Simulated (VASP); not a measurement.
# GaSiSb in VASP: notebook

Runs on GaSiSb. Level: PBE+D3(BJ). Tasks: single point.

Everything below comes from runs of VASP 6.6.1. Logs are shortened: lines on timing, memory, paths and dates and some standing lists are left out, and cuts for length are marked.

## (1) The cell of the first run

The cell holds a slab with vacuum, 3 atoms: a = 4.349 Å, b = 4.349 Å, c = 16.205 Å, α = 90.00°, β = 90.00°, γ = 120.00°.

## (2) Single point, PBE+D3(BJ), collinear spin

INCAR reads:

```
PREC = Accurate
ENCUT = 400
EDIFF = 1E-6
ISMEAR = 0
SIGMA = 0.05
LREAL = F
LASPH = T
NELM = 200
ALGO = Normal
ISIF = 2
LWAVE = F
LCHARG = F
ISPIN = 2
MAGMOM = 0 0 2
LORBIT = 11
LDIPOL = T
IDIPOL = 3
DIPOL = 0.5 0.5 0.315
GGA = PE
IVDW = 12
NBANDS = 22
GGA_COMPAT = F
NELMDL = -8
```

KPOINTS reads:

```
regular mesh
0
Gamma
  6 6 1
```

POSCAR reads:

```
GaSiSb
1.0
    4.3491655207      0.0000000000      0.0000000000
   -2.1745827604      3.7664878262      0.0000000000
    0.0000000000      0.0000000000     16.2051453226
Ga Sb Si
1 1 1
Direct
    0.3333333333      0.6666666667      0.2903488509
    0.6666666667      0.3333333333      0.2468351823
    0.5555555556      1.3333333333      0.4075269288
```

Potentials or basis: VASP PAW PBE potentials, release 64 (Ga_d, Sb, Si).

Started as:

```bash
$ cat potpaw_PBE.64/Ga_d/POTCAR potpaw_PBE.64/Sb/POTCAR potpaw_PBE.64/Si/POTCAR > POTCAR
$ mpirun -np 1 vasp_std > vasp.out
```

OUTCAR:

```text
PREC = Accurate
   ENCUT = 400
   EDIFF = 1E-6
   ISMEAR = 0
   LREAL = F
   LASPH = T
   NELM = 200
   ISIF = 2
   ISPIN = 2
   LORBIT = 11
   GGA = PE
   IVDW = 12
   NELMDL = -8
 IVDW          = 12

 ion  position               nearest neighbor table
   1  0.333  0.667  0.290-   2 2.61   2 2.61   2 2.61   3 2.84
   2  0.667  0.333  0.247-   1 2.61   1 2.61   1 2.61   3 2.65
   3  0.556  0.333  0.408-   2 2.65   1 2.84

  LATTYP: Found a hexagonal cell.
 ALAT       =     4.3491655207
 C/A-ratio  =     3.7260355453

  Lattice vectors:

 A1 = (   4.3491655207,   0.0000000000,   0.0000000000)
 A2 = (  -2.1745827604,   3.7664878262,   0.0000000000)
 A3 = (   0.0000000000,   0.0000000000,  16.2051453226)

Analysis of symmetry for initial positions (statically):
=====================================================================
 Subroutine PRICEL returns:
 Original cell was already a primitive cell.

 Routine SETGRP: Setting up the symmetry group for a
 hexagonal supercell.

 Subroutine GETGRP returns: Found  1 space group operations
 (whereof  1 operations were pure point group operations)
 out of a pool of 24 trial point group operations.

The static configuration has the point symmetry C_1 .

Analysis of symmetry for dynamics (positions and initial velocities):
=====================================================================
 Subroutine PRICEL returns:
 Original cell was already a primitive cell.

 Routine SETGRP: Setting up the symmetry group for a
 hexagonal supercell.

 Subroutine GETGRP returns: Found  1 space group operations
 (whereof  1 operations were pure point group operations)
 out of a pool of 24 trial point group operations.

The dynamic configuration has the point symmetry C_1 .

Analysis of structural, dynamic, and magnetic symmetry:
=====================================================================
 Subroutine PRICEL returns:
 Original cell was already a primitive cell.

 Routine SETGRP: Setting up the symmetry group for a
 hexagonal supercell.

 Subroutine GETGRP returns: Found  1 space group operations
 (whereof  1 operations were pure point group operations)
 out of a pool of 24 trial point group operations.

The overall configuration has the point symmetry C_1 .

 Subroutine INISYM returns: Found  1 space group operations
 (whereof  1 operations are pure point group operations),
 and found     1 'primitive' translations

----------------------------------------------------------------------------------------

                                     Primitive cell

  volume of cell :     265.4578

  direct lattice vectors                    reciprocal lattice vectors
     4.349165521  0.000000000  0.000000000     0.229929166  0.132749666  0.000000000
    -2.174582760  3.766487826  0.000000000     0.000000000  0.265499332  0.000000000
     0.000000000  0.000000000 16.205145323     0.000000000  0.000000000  0.061708796

  length of vectors
     4.349165521  4.349165521 16.205145323     0.265499332  0.265499332  0.061708796

  position of ions in fractional coordinates (direct lattice)
     0.333333333  0.666666667  0.290348851
     0.666666667  0.333333333  0.246835182
     0.555555556  0.333333333  0.407526929

  ion indices of the primitive-cell ions
   primitive index   ion index
                 1           1
                 2           2
                 3           3

----------------------------------------------------------------------------------------

 KPOINTS: regular mesh

Automatic generation of k-mesh.
 Grid dimensions read from file:
 generate k-points for:    6    6    1

 Generating k-lattice:

  Cartesian coordinates                     Fractional coordinates (reciprocal lattice)
     0.038321528  0.022124944  0.000000000     0.166666667  0.000000000  0.000000000
     0.000000000  0.044249889  0.000000000     0.000000000  0.166666667  0.000000000
     0.000000000  0.000000000  0.061708796     0.000000000  0.000000000  1.000000000

  Length of vectors
     0.044249889  0.044249889  0.061708796

  Shift w.r.t. Gamma in fractional coordinates (k-lattice)
     0.000000000  0.000000000  0.000000000

 Subroutine IBZKPT returns following result:
 ===========================================

 Found     20 irreducible k-points:

 Following reciprocal coordinates:
            Coordinates               Weight
  0.000000  0.000000  0.000000      1.000000
  0.166667 -0.000000  0.000000      2.000000
  0.000000  0.166667  0.000000      2.000000
 -0.166667  0.166667  0.000000      2.000000
  0.333333 -0.000000  0.000000      2.000000
  0.000000  0.333333  0.000000      2.000000
[... 12 lines left out ...]
  0.500000 -0.166667  0.000000      2.000000
  0.333333  0.333333  0.000000      2.000000
   k-points           NKPTS =     20   k-points in BZ     NKDIM =     20   number of bands    NBANDS=     22
   number of dos      NEDOS =    301   number of ions     NIONS =      3
   total plane-waves  NPLWV =  84672
   dimension x,y,z NGX =    28 NGY =   28 NGZ =  108
   dimension x,y,z NGXF=    56 NGYF=   56 NGZF=  216
   ions per type =               1   1   1
   NGX,Y,Z   is equivalent  to a cutoff of  10.70, 10.70, 11.08 a.u.
   NGXF,Y,Z  is equivalent  to a cutoff of  21.41, 21.41, 22.16 a.u.
 SYSTEM =  unknown system
   PREC   = accura    normal or accurate (medium, high low for compatibility)
   ISTART =      0    job   : 0-new  1-cont  2-samecut
   ICHARG =      2    charge: 1-file 2-atom 10-const
   ISPIN  =      2    spin polarized calculation?
   LNONCOLLINEAR =      F non collinear calculations
   LSORBIT =      F    spin-orbit coupling
   LASPH  =      T    aspherical Exc in radial PAW
   ENCUT  =  400.0 eV  29.40 Ry    5.42 a.u.   7.09  7.09 26.43*2*pi/ulx,y,z
   NELM   =    200;   NELMIN=  2; NELMDL= -8     # of ELM steps
   EDIFF  = 0.1E-05   stopping-criterion for ELM
   LREAL  =      F    real-space projection
   EDIFFG = 0.1E-04   stopping-criterion for IOM
   NSW    =      0    number of steps for IOM
   IBRION =     -1    ionic relax: 0-MD 1-quasi-New 2-CG
   NFREE  =      0    steps in history (QN), initial steepest desc. (CG)
   ISIF   =      2    stress and relaxation
   ISYM   =      2    0-nonsym 1-usesym 2-fastsym
   POTIM  = 0.5000    time-step for ionic-motion
   TEBEG  =    0.0;   TEEND  =   0.0 temperature during run
   PSTRESS=    0.0 pullay stress
   NELECT =      22.0000    total number of electrons
   NUPDOWN=      -1.0000    fix difference up-down
   EMIN   =  10.00;   EMAX   =-10.00  energy-range for DOS
   EFERMI =   0.00;   METHOD = LEGACY
   ISMEAR =     0;   SIGMA  =   0.05  broadening in eV -4-tet -1-fermi 0-gaus
   EFERMI_NEDOS =   21; number of points for ismear=-14 and -15
   IALGO  =     38    algorithm
   IMIX   =      4    mixing-type and parameters
     AMIX     =   0.40;   BMIX     =  1.00
     AMIX_MAG =   1.60;   BMIX_MAG =  1.00
  volume/ion in A,a.u.               =      88.49       597.13
  Fermi-wavevector in a.u.,A,eV,Ry     =   0.713757  1.348806  6.931482  0.509450
  Thomas-Fermi vector in A             =   1.801479
   LORBIT       =     11    0 simple, 1 ext, 2 COOP (PROOUT), +10 PAW based schemes
   GGA     = PE    functional components
   LHFCALC =     F    Hartree Fock is set to
   AEXX    =    0.0000 exact exchange contribution
   IVDW    =    12    specifies the selected vdW correction
   LEPSILON=     F    determine dielectric tensor
   LRPA    =     F    only Hartree local field effects (RPA)
 spin polarized calculation
 Gauss-broadening in eV      SIGMA  =   0.05
  energy-cutoff  :      400.00
  volume of cell :      265.46
 maximum number of plane-waves:      4833
   NGX = 15   NGY = 15   NGZ = 53

 dipolmoment           0.000000      0.000000     -0.007118 electrons x Angstroem

 number of electron      21.9999992 magnetization       0.0003487

 dipolmoment           0.000000      0.000000      0.042357 electrons x Angstroem

 Free energy of the ion-electron system (eV)
  ---------------------------------------------------
  ext. energy  EPLUGINS =         0.00000000
  ---------------------------------------------------
  free energy    TOTEN  =       -10.04220653 eV

  energy without entropy =      -10.03919782  energy(sigma->0) =      -10.04070217

 E-fermi :  -1.6108     XC(G=0):  -3.5994

 val. band max:       -1.6458081285   @ k =   0.0000   0.3333   0.0000
 cond. band min:      -1.5894981367   @ k =   0.3333  -0.0000   0.0000
 fundamental gap:      0.0563099918
 Fermi energy:        -1.6108265017

 spin component 1

 k-point     1 :       0.0000    0.0000    0.0000
  band No.  band energies     occupation
      1     -16.9211      1.00000
      2     -16.9130      1.00000
      3     -16.8672      1.00000
      4     -16.8402      1.00000
      5     -16.8281      1.00000
      6     -13.1198      1.00000
[... 14 lines left out ...]
     21       4.5246      0.00000
     22       5.8921      0.00000

 k-point     2 :       0.1667   -0.0000    0.0000
  band No.  band energies     occupation
      1     -16.9285      1.00000
      2     -16.9118      1.00000
      3     -16.8571      1.00000
      4     -16.8402      1.00000
      5     -16.8299      1.00000
      6     -12.8939      1.00000
[... 14 lines left out ...]
     21       5.1753      0.00000
     22       5.6627      0.00000

 k-point     3 :       0.0000    0.1667    0.0000
  band No.  band energies     occupation
      1     -16.9270      1.00000
      2     -16.9129      1.00000
      3     -16.8567      1.00000
      4     -16.8404      1.00000
      5     -16.8300      1.00000
      6     -12.8918      1.00000
[... 14 lines left out ...]
     21       5.0325      0.00000
     22       5.7640      0.00000
[... 376 lines left out ...]
 k-point    19 :       0.5000   -0.1667    0.0000
  band No.  band energies     occupation
      1     -16.9494      1.00000
      2     -16.8971      1.00000
      3     -16.8495      1.00000
      4     -16.8355      1.00000
      5     -16.8297      1.00000
      6     -11.8697      1.00000
[... 14 lines left out ...]
     21       5.9191      0.00000
     22       6.0512      0.00000

 k-point    20 :       0.3333    0.3333    0.0000
  band No.  band energies     occupation
      1     -16.9499      1.00000
      2     -16.8948      1.00000
      3     -16.8504      1.00000
      4     -16.8363      1.00000
      5     -16.8278      1.00000
      6     -11.5805      1.00000
[... 14 lines left out ...]
     21       5.6426      0.00000
     22       5.8073      0.00000
 Fermi energy:        -1.6108265017

 spin component 2

 k-point     1 :       0.0000    0.0000    0.0000
  band No.  band energies     occupation
      1     -16.9211      1.00000
      2     -16.9130      1.00000
      3     -16.8671      1.00000
      4     -16.8402      1.00000
      5     -16.8281      1.00000
      6     -13.1197      1.00000
[... 14 lines left out ...]
     21       4.5251      0.00000
     22       5.8923      0.00000

 k-point     2 :       0.1667   -0.0000    0.0000
  band No.  band energies     occupation
      1     -16.9285      1.00000
      2     -16.9117      1.00000
      3     -16.8570      1.00000
      4     -16.8402      1.00000
      5     -16.8299      1.00000
      6     -12.8938      1.00000
[... 14 lines left out ...]
     21       5.1754      0.00000
     22       5.6640      0.00000

 k-point     3 :       0.0000    0.1667    0.0000
  band No.  band energies     occupation
      1     -16.9270      1.00000
      2     -16.9129      1.00000
      3     -16.8567      1.00000
      4     -16.8404      1.00000
      5     -16.8300      1.00000
      6     -12.8917      1.00000
[... 14 lines left out ...]
     21       5.0333      0.00000
     22       5.7645      0.00000
[... 376 lines left out ...]
 k-point    19 :       0.5000   -0.1667    0.0000
  band No.  band energies     occupation
      1     -16.9494      1.00000
      2     -16.8971      1.00000
      3     -16.8495      1.00000
      4     -16.8355      1.00000
      5     -16.8297      1.00000
      6     -11.8697      1.00000
[... 14 lines left out ...]
     21       5.9304      0.00000
     22       6.0493      0.00000

 k-point    20 :       0.3333    0.3333    0.0000
  band No.  band energies     occupation
      1     -16.9499      1.00000
      2     -16.8948      1.00000
      3     -16.8504      1.00000
      4     -16.8362      1.00000
      5     -16.8278      1.00000
      6     -11.5805      1.00000
[... 14 lines left out ...]
     21       5.6421      0.00000
     22       5.8128      0.00000

------------------------ aborting loop because EDIFF is reached ----------------------------------------

 vacuum level on the upper side and lower side of the slab       (xc-potential included)         0.224        -0.226

 Edisp (eV)   -0.59601

 E8    (eV) :    -0.2826

  FORCE on cell =-STRESS in cart. coord.  units (eV):
  Direction    XX          YY          ZZ          XY          YZ          ZX
  --------------------------------------------------------------------------------------
  -------------------------------------------------------------------------------------
  Total      -0.39004    -1.63976     0.98722    -0.04409     0.22289    -0.25423
  in kB      -2.35410    -9.89680     5.95842    -0.26608     1.34528    -1.53444
  external pressure =       -2.10 kB  Pullay stress =        0.00 kB

 VOLUME and BASIS-vectors are now :
 -----------------------------------------------------------------------------
  energy-cutoff  :      400.00
  volume of cell :      265.46
      direct lattice vectors                 reciprocal lattice vectors
     4.349165521  0.000000000  0.000000000     0.229929166  0.132749666  0.000000000
    -2.174582760  3.766487826  0.000000000     0.000000000  0.265499332  0.000000000
     0.000000000  0.000000000 16.205145323     0.000000000  0.000000000  0.061708796

 POSITION                                       TOTAL-FORCE (eV/Angst)
 -----------------------------------------------------------------------------------
     -0.00000      2.51099      4.70515        -0.029294     -0.150603      1.313750
      2.17458      1.25550      4.00000         0.119030      0.024230     -1.364079
      1.69134      1.25550      6.60403        -0.089736      0.126373      0.050329
 -----------------------------------------------------------------------------------
    total drift:                               -0.000076      0.000100     -0.001224

  FREE ENERGIE OF THE ION-ELECTRON SYSTEM (eV)
  ---------------------------------------------------
  free  energy   TOTEN  =       -10.6382158758 eV

  energy  without entropy=      -10.6352071703  energy(sigma->0) =      -10.63671152

 vacuum level on the upper side and lower side of the slab         3.035         2.632

 total charge

# of ion       s       p       d       tot
------------------------------------------
    1        0.935   0.711   9.961  11.607
    2        1.168   1.287   0.039   2.494
    3        0.938   0.577   0.000   1.515
--------------------------------------------------
tot          3.041   2.575  10.001  15.617

 magnetization (x)

# of ion       s       p       d       tot
------------------------------------------
    1        0.000   0.000   0.000   0.000
    2        0.000   0.000   0.000   0.000
    3        0.000   0.000   0.000   0.000
--------------------------------------------------
tot          0.000   0.000   0.000   0.000
```

It took 2.4 min on 1 thread of Intel Xeon 6975P-C (Granite Rapids), shared host; peak memory 0.4 GiB.

What came out:

| Quantity | Value |
| --- | --- |
| Free energy | -10.6382 eV |
| Largest force | 1.369 eV/Å |
| Band gap on the k mesh | zero (filled and empty bands overlap) |
| Net moment | 0.00 μB per cell |
| Valence electrons inside the program's atomic spheres | Ga 11.61; Sb 2.49; Si 1.51 |
| Dispersion energy per atom | -0.199 eV |

Forces on the atoms (eV/Å):
```
Ga  -0.029 -0.151  1.314
Sb   0.119  0.024 -1.364
Si  -0.090  0.126  0.050
```

Caveat: spin-orbit coupling is left out, which moves the levels of the heavy elements.

(Part 1 of 2 ends here.)
